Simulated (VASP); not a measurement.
Input of a VASP 6.6.1 run:

INCAR

```
SYSTEM = TiO2
PREC = Accurate ; ENCUT = 520
EDIFF = 1E-6 ; ISMEAR = 0
SIGMA = 0.05 ; LREAL = .FALSE.
LASPH = .TRUE. ; NELM = 150
ALGO = Normal ; ISIF = 2
LWAVE = .FALSE. ; LCHARG = .FALSE.
LMAXMIX = 4 ; LDAU = .TRUE.
LDAUTYPE = 2 ; LDAUL = 2 -1
LDAUU = 4 0 ; LDAUJ = 0 0
LDAUPRINT = 1 ; GGA = PE
NBANDS = 33
```

The input KPOINTS:

```
Automatic mesh
0
G
  8 8 8
  0 0 0
```

File POSCAR:

```
TiO2
1.0
   -1.8306501367      1.8306501367      5.3154757370
    1.8306501367     -1.8306501367      5.3154757370
    1.8306501367      1.8306501367     -5.3154757370
Ti O
2 4
Direct
    0.0000000000      0.0000000000      0.0000000000
    0.7500000000      0.2500000000      0.5000000000
    0.2205655066      0.2205655066      0.0000000000
    0.9705655066      0.4705655066      0.5000000000
    0.5294344934      0.0294344934      0.5000000000
    0.7794344934      0.7794344934      0.0000000000
```

Potentials or basis: VASP PAW PBE potentials, release 64 (Ti_sv, O).

Launch:

```sh
$ cat potpaw_PBE.64/Ti_sv/POTCAR potpaw_PBE.64/O/POTCAR > POTCAR
$ mpirun -np 1 vasp_std > vasp.out
```

Question: Predict the largest force.

Answer: 2.103 eV/Å.

Question: Estimate the band gap on the k mesh.

Answer: 2.27 eV (least direct gap 2.89 eV).

Stress tensor (GPa, compression positive):
```
 26.19   0.00   0.00
  0.00  26.19   0.00
  0.00   0.00 -15.45
```

Caveat: the stress differs along the axes, from -15 to 26 GPa; forces of over 1 eV/Å act on the atoms, so gaps and moduli don't describe the material at rest. A k mesh can miss the band edges.

Run time: the PBE+U single point behind this (6 atoms in its input) needed 11 min of wall time on one MPI rank of AMD EPYC 7R13. The host was shared with other jobs, which can slow a run.
